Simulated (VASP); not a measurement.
# Ga2AsP (R3m) in VASP: a series of runs

Runs on Ga2AsP. Level: PBEsol. Tasks: single point.

All numbers are computed with VASP 6.6.1; they aren't measurements. Logs are shortened: lines on timing, memory, paths and dates and some standing lists are left out, and cuts for length are marked.

**1. The cell of the first run**

It takes space group R3m (No. 160, trigonal). Conventional cell: a = 3.804 Å, b = 3.804 Å, c = 19.803 Å, α = 90.00°, β = 90.00°, γ = 120.00°. Within 3.1 Å of Ga (site symmetry 3m) lie 3 P at 2.33 Å and 1 As at 2.52 Å. Within 3.1 Å of Ga (site symmetry 3m) lie 3 As at 2.37 Å and 1 P at 2.43 Å. P (site symmetry 3m) has 4 Ga at 2.33 to 2.43 Å within 3.1 Å. Within 3.1 Å of As (site symmetry 3m) lie 4 Ga at 2.37 to 2.52 Å.

**2. Single point, PBEsol (strain -0.030 along x and y, +0.030 along z)**

Contents of INCAR:

```
  PREC = Accurate
  ENCUT = 500
  EDIFF = 1E-6
  ISMEAR = 0
  SIGMA = 0.05
  LREAL = False
  LASPH = True
  NELM = 120
  ALGO = Normal
  ISIF = 2
  LWAVE = False
  LCHARG = False
  GGA = PS
  NBANDS = 26
  GGA_COMPAT = False
```

Contents of KPOINTS:

```
Automatic mesh
0
Gamma
  12 12 12
```

Contents of POSCAR:

```
Ga2AsP
1.0
    1.9022474175      1.0982630586      6.6008865127
   -1.9022474175      1.0982630586      6.6008865127
    0.0000000000     -2.1965261172      6.6008865127
Ga P As
2 1 1
Direct
    0.9975033830      0.9975033830      0.9975033830
    0.5025786384      0.5025786384      0.5025786384
    0.6251109481      0.6251109481      0.6251109481
    0.1248070204      0.1248070204      0.1248070204
```

Potentials or basis: VASP PAW PBE potentials, release 64 (Ga_d, P, As).

Run with:

```console
cat potpaw_PBE.64/Ga_d/POTCAR potpaw_PBE.64/P/POTCAR potpaw_PBE.64/As/POTCAR > POTCAR
mpirun -np 1 vasp_std > vasp.out
```

OUTCAR:

```text
PREC = Accurate
   ENCUT = 500
   EDIFF = 1E-6
   ISMEAR = 0
   LREAL = False
   LASPH = True
   NELM = 120
   ISIF = 2
   GGA = PS

 ion  position               nearest neighbor table
   1  0.998  0.998  0.998-   3 2.33   3 2.33   3 2.33   4 2.52
   2  0.503  0.503  0.503-   4 2.37   4 2.37   4 2.37   3 2.43
   3  0.625  0.625  0.625-   1 2.33   1 2.33   1 2.33   2 2.43
   4  0.125  0.125  0.125-   2 2.37   2 2.37   2 2.37   1 2.52

  LATTYP: Found a trigonal (rhomboedric) cell.
 ALAT       =     6.9567542530
 COS(alpha) =     0.8504623065

  Lattice vectors:

 A1 = (   1.9022474175,   1.0982630586,   6.6008865127)
 A2 = (  -1.9022474175,   1.0982630586,   6.6008865127)
 A3 = (   0.0000000000,  -2.1965261172,   6.6008865127)

Analysis of symmetry for initial positions (statically):
=====================================================================
 Subroutine PRICEL returns:
 Original cell was already a primitive cell.

 Routine SETGRP: Setting up the symmetry group for a
 trigonal (rhombohedral) supercell.

 Subroutine GETGRP returns: Found  6 space group operations
 (whereof  6 operations were pure point group operations)
 out of a pool of 12 trial point group operations.

The static configuration has the point symmetry C_3v.

Analysis of symmetry for dynamics (positions and initial velocities):
=====================================================================
 Subroutine PRICEL returns:
 Original cell was already a primitive cell.

 Routine SETGRP: Setting up the symmetry group for a
 trigonal (rhombohedral) supercell.

 Subroutine GETGRP returns: Found  6 space group operations
 (whereof  6 operations were pure point group operations)
 out of a pool of 12 trial point group operations.

The dynamic configuration has the point symmetry C_3v.

 Subroutine INISYM returns: Found  6 space group operations
 (whereof  6 operations are pure point group operations),
 and found     1 'primitive' translations

----------------------------------------------------------------------------------------

                                     Primitive cell

  volume of cell :      82.7422

  direct lattice vectors                    reciprocal lattice vectors
     1.902247417  1.098263059  6.600886513     0.262846986  0.151754778  0.050498268
    -1.902247417  1.098263059  6.600886513    -0.262846986  0.151754778  0.050498268
     0.000000000 -2.196526117  6.600886513     0.000000000 -0.303509556  0.050498268

  length of vectors
     6.956754253  6.956754253  6.956754253     0.307681858  0.307681858  0.307681858

  position of ions in fractional coordinates (direct lattice)
     0.997503383  0.997503383  0.997503383
     0.502578638  0.502578638  0.502578638
     0.625110948  0.625110948  0.625110948
     0.124807020  0.124807020  0.124807020

  ion indices of the primitive-cell ions
   primitive index   ion index
                 1           1
                 2           2
                 3           3
                 4           4

----------------------------------------------------------------------------------------

 KPOINTS: Automatic mesh

Automatic generation of k-mesh.
 Grid dimensions read from file:
 generate k-points for:   12   12   12

 Generating k-lattice:

  Cartesian coordinates                     Fractional coordinates (reciprocal lattice)
     0.021903915  0.012646232  0.004208189     0.083333333  0.000000000 -0.000000000
    -0.021903915  0.012646232  0.004208189     0.000000000  0.083333333 -0.000000000
     0.000000000 -0.025292463  0.004208189    -0.000000000 -0.000000000  0.083333333

  Length of vectors
     0.025640155  0.025640155  0.025640155

  Shift w.r.t. Gamma in fractional coordinates (k-lattice)
     0.000000000  0.000000000  0.000000000

 Subroutine IBZKPT returns following result:
 ===========================================

 Found    189 irreducible k-points:

 Following reciprocal coordinates:
            Coordinates               Weight
  0.000000  0.000000  0.000000      1.000000
  0.083333  0.000000 -0.000000      6.000000
  0.166667  0.000000  0.000000      6.000000
  0.250000  0.000000  0.000000      6.000000
  0.333333  0.000000  0.000000      6.000000
  0.416667  0.000000 -0.000000      6.000000
[... 16 lines left out ...]
  0.500000  0.166667  0.000000     12.000000
 -0.416667  0.166667  0.000000     12.000000
 [... further k-points ...]
   k-points           NKPTS =    189   k-points in BZ     NKDIM =    189   number of bands    NBANDS=     26
   number of dos      NEDOS =    301   number of ions     NIONS =      4
   total plane-waves  NPLWV = 157464
   dimension x,y,z NGX =    54 NGY =   54 NGZ =   54
   dimension x,y,z NGXF=   108 NGYF=  108 NGZF=  108
   ions per type =               2   1   1
   NGX,Y,Z   is equivalent  to a cutoff of  12.90, 12.90, 12.90 a.u.
   NGXF,Y,Z  is equivalent  to a cutoff of  25.81, 25.81, 25.81 a.u.
 SYSTEM =  unknown system
   PREC   = accura    normal or accurate (medium, high low for compatibility)
   ISTART =      0    job   : 0-new  1-cont  2-samecut
   ICHARG =      2    charge: 1-file 2-atom 10-const
   ISPIN  =      1    spin polarized calculation?
   LNONCOLLINEAR =      F non collinear calculations
   LSORBIT =      F    spin-orbit coupling
   LASPH  =      T    aspherical Exc in radial PAW
   ENCUT  =  500.0 eV  36.75 Ry    6.06 a.u.  12.68 12.68 12.68*2*pi/ulx,y,z
   NELM   =    120;   NELMIN=  2; NELMDL= -5     # of ELM steps
   EDIFF  = 0.1E-05   stopping-criterion for ELM
   LREAL  =      F    real-space projection
   EDIFFG = 0.1E-04   stopping-criterion for IOM
   NSW    =      0    number of steps for IOM
   IBRION =     -1    ionic relax: 0-MD 1-quasi-New 2-CG
   NFREE  =      0    steps in history (QN), initial steepest desc. (CG)
   ISIF   =      2    stress and relaxation
   ISYM   =      2    0-nonsym 1-usesym 2-fastsym
   POTIM  = 0.5000    time-step for ionic-motion
   TEBEG  =    0.0;   TEEND  =   0.0 temperature during run
   PSTRESS=    0.0 pullay stress
   NELECT =      36.0000    total number of electrons
   NUPDOWN=      -1.0000    fix difference up-down
   EMIN   =  10.00;   EMAX   =-10.00  energy-range for DOS
   EFERMI =   0.00;   METHOD = LEGACY
   ISMEAR =     0;   SIGMA  =   0.05  broadening in eV -4-tet -1-fermi 0-gaus
   EFERMI_NEDOS =   21; number of points for ismear=-14 and -15
   IALGO  =     38    algorithm
   IMIX   =      4    mixing-type and parameters
     AMIX     =   0.40;   BMIX     =  1.00
     AMIX_MAG =   1.60;   BMIX_MAG =  1.00
  volume/ion in A,a.u.               =      20.69       139.59
  Fermi-wavevector in a.u.,A,eV,Ry     =   1.240509  2.344223 20.937507  1.538863
  Thomas-Fermi vector in A             =   2.374947
   LORBIT       =      0    0 simple, 1 ext, 2 COOP (PROOUT), +10 PAW based schemes
   GGA     = PS    functional components
   LHFCALC =     F    Hartree Fock is set to
   AEXX    =    0.0000 exact exchange contribution
   IVDW    =     0    specifies the selected vdW correction
   LEPSILON=     F    determine dielectric tensor
   LRPA    =     F    only Hartree local field effects (RPA)
 non-spin polarized calculation
 Gauss-broadening in eV      SIGMA  =   0.05
  energy-cutoff  :      500.00
  volume of cell :       82.74
 maximum number of plane-waves:      2118
 NGX is ok and might be reduce to    54
   NGX = 25   NGY = 25   NGZ = 25

 number of electron      35.9999998 magnetization

 Free energy of the ion-electron system (eV)
  ---------------------------------------------------
  ext. energy  EPLUGINS =         0.00000000
  ---------------------------------------------------
  free energy    TOTEN  =       -18.84586866 eV

  energy without entropy =      -18.84586866  energy(sigma->0) =      -18.84586866

 E-fermi :   4.9269     XC(G=0): -10.0489

 val. band max:        4.7164728729   @ k =   0.0000   0.0000   0.0000
 cond. band min:       5.5816071761   @ k =   0.5000   0.5000   0.0000
 fundamental gap:      0.8651343032
 Fermi energy:         4.9269468803

 k-point     1 :       0.0000    0.0000    0.0000
  band No.  band energies     occupation
      1     -10.3533      2.00000
      2     -10.3015      2.00000
      3     -10.3015      2.00000
      4     -10.2098      2.00000
      5     -10.2098      2.00000
      6     -10.1774      2.00000
[... 18 lines left out ...]
     25       9.4315      0.00000
     26      12.4923      0.00000

 k-point     2 :       0.0833    0.0000   -0.0000
  band No.  band energies     occupation
      1     -10.3554      2.00000
      2     -10.3023      2.00000
      3     -10.2987      2.00000
      4     -10.2114      2.00000
      5     -10.2091      2.00000
      6     -10.1815      2.00000
[... 18 lines left out ...]
     25       9.7116      0.00000
     26      12.7254      0.00000

 k-point     3 :       0.1667    0.0000    0.0000
  band No.  band energies     occupation
      1     -10.3633      2.00000
      2     -10.3030      2.00000
      3     -10.2912      2.00000
      4     -10.2155      2.00000
      5     -10.2070      2.00000
      6     -10.1938      2.00000
[... 18 lines left out ...]
     25      10.4372      0.00000
     26      12.3230      0.00000

 k-point     4 :       0.2500    0.0000    0.0000
  band No.  band energies     occupation
      1     -10.3768      2.00000
      2     -10.3033      2.00000
      3     -10.2819      2.00000
      4     -10.2211      2.00000
      5     -10.2078      2.00000
      6     -10.2032      2.00000
[... 18 lines left out ...]
     25      11.3502      0.00000
     26      11.7608      0.00000

 k-point     5 :       0.3333    0.0000    0.0000
  band No.  band energies     occupation
      1     -10.3915      2.00000
      2     -10.3060      2.00000
      3     -10.2737      2.00000
      4     -10.2285      2.00000
      5     -10.2148      2.00000
      6     -10.1981      2.00000
[... 18 lines left out ...]
     25      11.9673      0.00000
     26      12.0430      0.00000

 k-point     6 :       0.4167    0.0000   -0.0000
  band No.  band energies     occupation
      1     -10.4024      2.00000
      2     -10.3101      2.00000
      3     -10.2687      2.00000
      4     -10.2345      2.00000
      5     -10.2159      2.00000
      6     -10.1934      2.00000
[... 427 lines left out ...]
 k-point    21 :       0.3333    0.1667    0.0000
  band No.  band energies     occupation
      1     -10.3816      2.00000
      2     -10.3063      2.00000
      3     -10.2791      2.00000
      4     -10.2211      2.00000
      5     -10.2135      2.00000
      6     -10.2007      2.00000
[... 18 lines left out ...]
     25      10.3665      0.00000
     26      12.5153      0.00000

 k-point    22 :       0.4167    0.1667    0.0000
  band No.  band energies     occupation
      1     -10.3918      2.00000
      2     -10.3098      2.00000
      3     -10.2744      2.00000
      4     -10.2241      2.00000
      5     -10.2169      2.00000
      6     -10.1986      2.00000
[... 18 lines left out ...]
     25      11.2450      0.00000
     26      11.9762      0.00000

 k-point    23 :       0.5000    0.1667    0.0000
  band No.  band energies     occupation
      1     -10.3994      2.00000
      2     -10.3131      2.00000
      3     -10.2717      2.00000
      4     -10.2279      2.00000
      5     -10.2148      2.00000
      6     -10.1980      2.00000
[... 18 lines left out ...]
     25      12.1039      0.00000
     26      12.5149      0.00000

 k-point    24 :      -0.4167    0.1667    0.0000
  band No.  band energies     occupation
      1     -10.4021      2.00000
      2     -10.3141      2.00000
      3     -10.2710      2.00000
      4     -10.2293      2.00000
      5     -10.2133      2.00000
      6     -10.1982      2.00000
[... 18 lines left out ...]
     25      12.0105      0.00000
     26      13.2633      0.00000

 [... further k-points ...]

------------------------ aborting loop because EDIFF is reached ----------------------------------------

  FORCE on cell =-STRESS in cart. coord.  units (eV):
  Direction    XX          YY          ZZ          XY          YZ          ZX
  --------------------------------------------------------------------------------------
  -------------------------------------------------------------------------------------
  Total        3.3560638      3.3560638     -1.8972728      0.0000000      0.0000000      0.0000000
  in kB       64.9851162     64.9851162    -36.7378267      0.0000000      0.0000000      0.0000000
  external PRESSURE =      31.0774686 kB  Pullay stress =       0.0000000 kB

 VOLUME and BASIS-vectors are now :
 -----------------------------------------------------------------------------
  energy-cutoff  :      500.00
  volume of cell :       82.74
      direct lattice vectors                 reciprocal lattice vectors
     1.902247417  1.098263059  6.600886513     0.262846986  0.151754778  0.050498268
    -1.902247417  1.098263059  6.600886513    -0.262846986  0.151754778  0.050498268
     0.000000000 -2.196526117  6.600886513     0.000000000 -0.303509556  0.050498268

 POSITION                                       TOTAL-FORCE (eV/Angst)
 -----------------------------------------------------------------------------------
      0.00000      0.00000     19.75322         0.000000      0.000000      0.409320
      0.00000      0.00000      9.95239         0.000000      0.000000      0.559984
      0.00000      0.00000     12.37886         0.000000     -0.000000     -0.449693
      0.00000      0.00000      2.47151         0.000000     -0.000000     -0.519611
 -----------------------------------------------------------------------------------
    total drift:                                0.000000     -0.000000     -0.000216

  FREE ENERGIE OF THE ION-ELECTRON SYSTEM (eV)
  ---------------------------------------------------
  free  energy   TOTEN  =       -18.8458686599 eV

  energy  without entropy=      -18.8458686599  energy(sigma->0) =      -18.84586866
```

It took 32 min on 1 thread of Oxide Virtual Turin-like, shared host; peak memory 0.63 GiB.

What came out:

```
Free energy            : -18.8459 eV
Pressure               : 3.1 GPa
Largest force          : 0.560 eV/Å
Band gap on the k mesh : 0.87 eV (least direct gap 0.98 eV)
```

Forces in eV/Å, atoms in the order of the input:
```
Ga   0.000  0.000  0.409
Ga   0.000  0.000  0.560
P    0.000  0.000 -0.450
As   0.000  0.000 -0.520
```

Levels at points of the mesh, in eV from the valence-band top:
```
           k point  band 15  band 16  band 17  band 18  band 19  band 20  band 21  band 22
(0.00, 0.00, 0.00)    -1.23    -0.43     0.00     0.00     0.98     1.62     3.26     3.77
(0.50, 0.00, 0.00)    -3.65    -3.49    -2.52    -1.99     1.90     2.41     3.95     4.03
(0.50, 0.50, 0.00)    -3.23    -2.88    -1.49    -1.42     0.87     1.08     1.56     4.10
(0.50, 0.50, 0.50)    -1.04    -1.04    -0.35    -0.35     1.80     2.34     4.29     4.29
```

Caveat: the cell differs from its parent crystal (strain -0.030 along x and y, +0.030 along z); the stress differs along the axes, from -4 to 6 GPa; the PAW data sets were made with another functional, which shifts forces and pressure a little.

**3. Single point, PBEsol (strain +0.000 along x and y, -0.030 along z)**

Contents of INCAR:

```
SYSTEM = Ga2AsP
ALGO = Normal
EDIFF = 1E-6
ENCUT = 500
GGA = PS
GGA_COMPAT = .FALSE.
ISIF = 2
ISMEAR = 0
LASPH = .TRUE.
LCHARG = .TRUE.
LELF = .TRUE.
LREAL = .FALSE.
LVHAR = .TRUE.
LWAVE = .FALSE.
NBANDS = 26
NELM = 120
PREC = Accurate
SIGMA = 0.05
```

Contents of KPOINTS:

```
k-points
0
G
  12 12 12
  0 0 0
```

Contents of POSCAR:

```
Ga2AsP
1.0
    1.9610798119      1.1322299573      6.2163688517
   -1.9610798119      1.1322299573      6.2163688517
    0.0000000000     -2.2644599146      6.2163688517
Ga P As
2 1 1
Direct
    0.9975033830      0.9975033830      0.9975033830
    0.5025786384      0.5025786384      0.5025786384
    0.6251109481      0.6251109481      0.6251109481
    0.1248070204      0.1248070204      0.1248070204
```

Potentials or basis: VASP PAW PBE potentials, release 64 (Ga_d, P, As).

Run with:

```console
cat potpaw_PBE.64/Ga_d/POTCAR potpaw_PBE.64/P/POTCAR potpaw_PBE.64/As/POTCAR > POTCAR
mpirun -np 1 vasp_std > vasp.out
```

Wall time 18 min (1 thread of Oxide Virtual Turin-like, shared host); peak memory 0.55 GiB.

The run converged. Its results:

```
Free energy            : -18.9247 eV
Pressure               : 2.7 GPa
Largest force          : 0.359 eV/Å
Band gap on the k mesh : 0.99 eV
```

Forces in eV/Å, atoms in the order of the input:
```
Ga   0.000  0.000 -0.337
Ga   0.000  0.000 -0.339
P    0.000  0.000  0.359
As   0.000  0.000  0.317
```

Stress tensor (GPa, compression positive):
```
0.77 0.00 0.00
0.00 0.77 0.00
0.00 0.00 6.59
```

Levels at points of the mesh, in eV from the valence-band top:
| k point | band 14 | band 15 | band 16 | band 17 | band 18 | band 19 | band 20 | band 21 | band 22 | band 23 |
| --- | --- | --- | --- | --- | --- | --- | --- | --- | --- | --- |
| (0.00, 0.00, 0.00) | -1.45 | -1.45 | -0.02 | 0.00 | 0.00 | 0.99 | 1.32 | 3.51 | 3.51 | 4.08 |
| (0.50, 0.00, 0.00) | -6.26 | -3.56 | -3.44 | -2.47 | -2.02 | 1.88 | 2.36 | 5.09 | 5.13 | 6.53 |
| (0.50, 0.50, 0.00) | -6.88 | -3.01 | -2.77 | -1.19 | -1.15 | 1.23 | 1.33 | 1.68 | 4.44 | 4.81 |
| (0.50, 0.50, 0.50) | -3.93 | -1.16 | -1.16 | -0.57 | -0.57 | 1.36 | 1.84 | 4.29 | 4.29 | 4.79 |

Caveat: the cell differs from its parent crystal (strain +0.000 along x and y, -0.030 along z); the stress differs along the axes, from 1 to 7 GPa; the PAW data sets were made with another functional, which shifts forces and pressure a little. A k mesh can miss the band edges.
